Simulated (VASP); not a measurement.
Write the native input for VASP 6.6.1 that does the following.

| Item | Value |
| --- | --- |
| Task | relaxation of cell and atoms |
| Functional | PBE |
| Potentials or basis | VASP PAW PBE potentials, release 64 (Zr_sv, Si) |
| Cutoff | 600 eV |
| k mesh | 3 × 3 × 3 |
| Occupations | gaussian, width 0.2 eV |
| Spin | no spin polarisation |
| Dipole correction | no |
| Further INCAR settings | ALGO = Fast; EDIFF = 1e-06; IBRION = 2; EDIFFG = -0.08; NSW = 36; ISIF = 3 |

The structure of Zr4Si3 lies in POSCAR:

```
Zr4Si3
1.0
   -3.7750000000      3.7750000000      3.7750000000
    3.7750000000     -3.7750000000      3.7750000000
    3.7750000000      3.7750000000     -3.7750000000
Zr Si
8 6
Direct
    0.5000000000      0.0000000000      0.8600000000
    0.0000000000      0.3600000000      0.5000000000
    0.8600000000      0.5000000000      0.0000000000
    0.5000000000      0.0000000000      0.3600000000
    0.1400000000      0.1400000000      0.1400000000
    0.0000000000      0.8600000000      0.5000000000
    0.3600000000      0.5000000000      0.0000000000
    0.6400000000      0.6400000000      0.6400000000
    0.6250000000      0.3750000000      0.2500000000
    0.1250000000      0.7500000000      0.8750000000
    0.7500000000      0.8750000000      0.1250000000
    0.8750000000      0.1250000000      0.7500000000
    0.3750000000      0.2500000000      0.6250000000
    0.2500000000      0.6250000000      0.3750000000
```

These files were run (other wordings do the same):

INCAR

```
PREC = Accurate
ENCUT = 600
EDIFF = 1E-6
ISMEAR = 0
SIGMA = 0.2
LREAL = F
LASPH = T
NELM = 60
ALGO = Fast
ISIF = 3
LWAVE = F
LCHARG = F
GGA = PE
IBRION = 2
NSW = 36
EDIFFG = -0.08
```

KPOINTS

```
Automatic mesh
0
Gamma
  3 3 3
```

Potentials or basis: VASP PAW PBE potentials, release 64 (Zr_sv, Si).

The run is started by

```console
$ cat potpaw_PBE.64/Zr_sv/POTCAR potpaw_PBE.64/Si/POTCAR > POTCAR
$ mpirun -np 1 vasp_std > vasp.out
```

It gave:

```yaml
Relaxed_volume: 19.12 Å³/atom
Relaxed_cell: a = 7.032 Å, b = 7.032 Å, c = 7.032 Å, α = 109.47°, β = 109.47°, γ = 109.47°
Space_group_after_relaxing_to_0.1_Å: I-43d (No. 220)
Energy_gained_by_relaxing: 423.7 meV/atom
Ionic_steps: 7
Pressure_after_relaxing: 0.3 GPa
Largest_force_after_relaxing: 0.022 eV/Å
Band_gap_on_the_k_mesh: zero (bands 60 and 61 overlap by 1.05 eV)
```

Caveat: the k points lie up to 0.36 Å⁻¹ apart in the final cell, too coarse for converged energies and pressures of a metal; the volume moved by over 15 % at a fixed basis, so the end points are rough.

Run time: 20 min on 1 thread of Intel(R) Xeon(R) 6975P-C (Granite Rapids) (shared host), peak memory 0.44 GiB.
